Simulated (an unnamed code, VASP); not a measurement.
**Ta2N in VASP and in the unnamed code**

```xyz
3
Lattice="3.0618 -0.0715 0.0000 -1.5928 2.6874 0.0000 0.0000 0.0000 5.0107" Properties=species:S:1:pos:R:3 pbc="T T T"
Ta    1.5103    0.8481    3.7414
Ta   -0.0413    1.7678    1.2693
N     0.0000    0.0000    0.0000
```

Change from the starting cell: engineering shear strain xy -0.0467, normal strain along z +0.0467.

Alike in both runs: task single point; functional LDA; k mesh 15 × 15 × 8; occupations gaussian, width 0.15 eV; no spin polarisation.

|  | VASP | unnamed code |
| --- | --- | --- |
| version | VASP 6.6.1 | unnamed code |
| potentials or method | VASP PAW LDA potentials, release 64 (Ta_pv, N) | scalar-relativistic, plane waves, PAW |
| plane-wave cutoff (eV) | 520 | 520 |
| valence electrons in the cell | 27 | 31 |

|  | VASP | unnamed code | unnamed code less VASP |
| --- | --- | --- | --- |
| gap on the k mesh at the Fermi level (eV) | none | none | - |
| pressure (GPa) | -11.1 | -12.4 | -1.32 |
| traceless stress, the component that is largest in VASP (GPa) | 6.71 | 6.65 | -0.062 |
| rms of the force components (eV/Å) | 0.069 | 0.051 | -0.0177 |

The unnamed code warns that its potentials were made for another functional, while VASP's fit it. LDA's correlation is that of Perdew and Zunger in VASP and of Perdew and Wang (1992) in the unnamed code. Atom by atom the forces differ by 0.022 eV/Å (rms over components). A gap of «none» marks a metal or a gap that the smearing closes. VASP's potentials hold 27 valence electrons a cell and the unnamed code's 31, so a difference there can come from the potentials and not from the codes.

Neither program's run includes spin-orbit coupling.

How long it took:

- unnamed code: 43 s of wall time on 2 threads of an Arm Neoverse N1, started by `dft run input.yaml --threads 2 --pin off --max-ram 4096MiB --backend cpu --events-out ev --progress --plain --runs-dir out`.

Each time is that of a single run on a host shared with other jobs, which can slow it. A run may also have computed things that aren't shown. The unnamed code was a development build. These times show the scale of the cost.
